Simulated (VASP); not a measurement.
Re:

```
Re
1.0
     2.76080    0.00000    0.00000
    -1.38040    2.39092    0.00000
     0.00000    0.00000    4.45820
Re
2
Direct
  0.66667 0.33333 0.75000
  0.33333 0.66667 0.25000
```

```yaml
Program: VASP 6.6.1
Task: relaxation of cell and atoms
Functional: LDA
Potentials_or_basis: VASP PAW LDA potentials, release 64 (Re)
Cutoff: 600 eV
k_mesh: 11 × 11 × 6
Occupations: fermi-dirac, width 0.05 eV
Spin: no spin polarisation
```

At the start: pressure -8.8 GPa; volume 14.71 Å³/atom.

Question: How do energy, volume and symmetry change on relaxing?

Answer: Over 12 steps the energy falls by 9.2 meV/atom and the volume is 14.39 Å³/atom (-2.2 %); space group P6_3/mmc (No. 194, to 0.1 Å) before and after.

Step by step:
```csv
step,energy change (eV),largest force (eV/Å),pressure (GPa),volume (Å³)
1,0.0000,0.0000,-8.81,29.43
2,0.3560,0.0000,49.23,26.12
3,-0.0184,0.0000,-0.41,28.80
4,-0.0184,0.0000,-0.07,28.78
5,-0.0184,0.0000,0.12,28.76
6,-0.0184,0.0000,-0.42,28.80
7,-0.0184,0.0000,-0.08,28.78
8,-0.0184,0.0000,-0.05,28.78
9,-0.0184,0.0000,-0.08,28.78
10,-0.0184,0.0000,-0.06,28.78
11,-0.0184,0.0000,0.08,28.77
12,-0.0184,0.0000,0.01,28.77
```

Final structure:
```yaml
crystal:
  lattice:
    - [2.74117, 0.00000, 0.00000]
    - [-1.37058, 2.37392, 0.00000]
    - [0.00000, 0.00000, 4.42141]
  atoms:
    - { symbol: Re, position: [0.66667, 0.33333, 0.75000] }
    - { symbol: Re, position: [0.33333, 0.66667, 0.25000] }
```

Timing: the LDA cell relaxation behind this (2 atoms in its input) took 80 s of wall time on one MPI rank of Intel Xeon Platinum 8488C (Sapphire Rapids). The command was `mpirun -np 1 vasp_std > vasp.out`. The host was shared with other jobs, which can slow a run.
